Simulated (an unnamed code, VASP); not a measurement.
One calculation of TePb, two programs

```xyz
12
Lattice="4.5456 0.0000 0.0000 -2.2728 3.9366 0.0000 0.0000 0.0000 23.9564" Properties=species:S:1:pos:R:3 pbc="T T T"
Pb    0.0000    0.0000   -0.0294
Pb    0.0000    2.6244    3.9315
Pb    0.0000    0.0000    7.9855
Pb    0.0000    2.6244   12.0394
Pb    0.0000    0.0000   16.0004
Pb    2.2728    1.3122   19.9637
Te    2.2728    1.3122    1.9128
Te    2.2728    1.3122    5.9586
Te    2.2728    1.3122   10.0124
Te    2.2728    1.3122   14.0581
Te    0.0000    2.6244   17.9444
Te    0.0000    2.6244   21.9830
```

Alike in both runs: functional PBE; k mesh 6 × 6 × 2; occupations gaussian, width 0.02 eV; no spin polarisation.

The unnamed code relaxed the structure, and its values are those at the end. VASP's run is a single point on that final structure, the one shown.

```csv
,VASP,unnamed code
version,VASP 6.6.1,unnamed code
potentials or method,"VASP PAW PBE potentials, release 64 (Pb_d, Te)","scalar-relativistic, plane waves, PAW"
plane-wave cutoff (eV),520,420
valence electrons in the cell,120,180
```

|  | VASP | unnamed code | unnamed code less VASP |
| --- | --- | --- | --- |
| gap on the k mesh at the Fermi level (eV) | 0.44 | 0.44 | 0.000 |
| least direct gap on the mesh (eV) | 0.64 | 0.64 | -0.003 |
| pressure (GPa) | 0.0 | 0.0 | +0.04 |

VASP's potentials hold 120 valence electrons a cell and the unnamed code's 180, so a difference there can come from the potentials and not from the codes.

Neither program's run includes spin-orbit coupling.

Run times:

|  | unnamed code | VASP |
| --- | --- | --- |
| wall time | 5.9 min | not given |
| run on | 1 thread | 1 core |
| processor | Arm Neoverse V2 | Intel Xeon 8259CL |
| launch command | `dft run input.yaml --threads 1 --pin off --max-ram 2560MiB --backend cpu --events-out ev --progress --plain --runs-dir out` | `mpirun -np 1 vasp_std > vasp.out` |

Each run was timed once on a shared host, so it is rough. The unnamed code's time covers its whole relaxation, of 5 steps. The unnamed code was a development build. These times show the scale of the cost.
